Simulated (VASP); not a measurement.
## GaAs (zincblende type): single point with LDA

Crystal: GaAs (zincblende type).

```xyz
2
Lattice="0.0000 2.6009 2.6009 2.6009 0.0000 2.6009 2.6009 2.6009 0.0000" Properties=species:S:1:pos:R:3 pbc="T T T"
Ga    0.0000    0.0000    0.0000
As    1.3005    1.3005    1.3005
```

```json
{
  "Program": "VASP 6.6.1",
  "Task": "single point",
  "Functional": "LDA",
  "Potentials or basis": "VASP PAW LDA potentials, release 64 (Ga_d, As)",
  "Cutoff": "500 eV",
  "k mesh": "13 × 13 × 13",
  "Occupations": "fermi-dirac, width 0.001 eV",
  "Spin": "collinear spin",
  "Starting moments": "[2.0, 4.0] μB",
  "Dipole correction": "no",
  "Further INCAR settings": "ALGO = Normal; EDIFF = 1e-06; NBANDS = 20"
}
```

| Property | Result |
| --- | --- |
| Pressure | 28.3 GPa |
| Band gap on the k mesh | 0.78 eV (least direct gap 2.35 eV) |
| Net moment | 0.00 μB per cell |
| Valence electrons inside the program's atomic spheres | Ga 12.07; As 3.07 |

Levels at points of the mesh, in eV from the valence-band top:
Spin up:
```
           k point  band 7  band 8  band 9  band 10  band 11  band 12
(0.00, 0.00, 0.00)    0.00    0.00    0.00     2.35     3.66     3.66
```
Spin down:
```tsv
k point	band 5	band 6	band 7	band 8	band 9	band 10	band 11	band 12	band 13	band 14
(0.00, 0.00, 0.00)	-15.47	-14.88	0.00	0.00	0.00	2.35	3.66	3.66	3.66	8.18
```

Wall time 79 s on 1 thread of Intel Xeon 8481C, with other jobs on the host, peak memory 0.21 GiB.

Caveat: the cell stands under pressure; semilocal functionals underestimate gaps, and a narrow one can read as zero; an odd mesh through Γ misses points on the zone boundary, where band edges can lie.
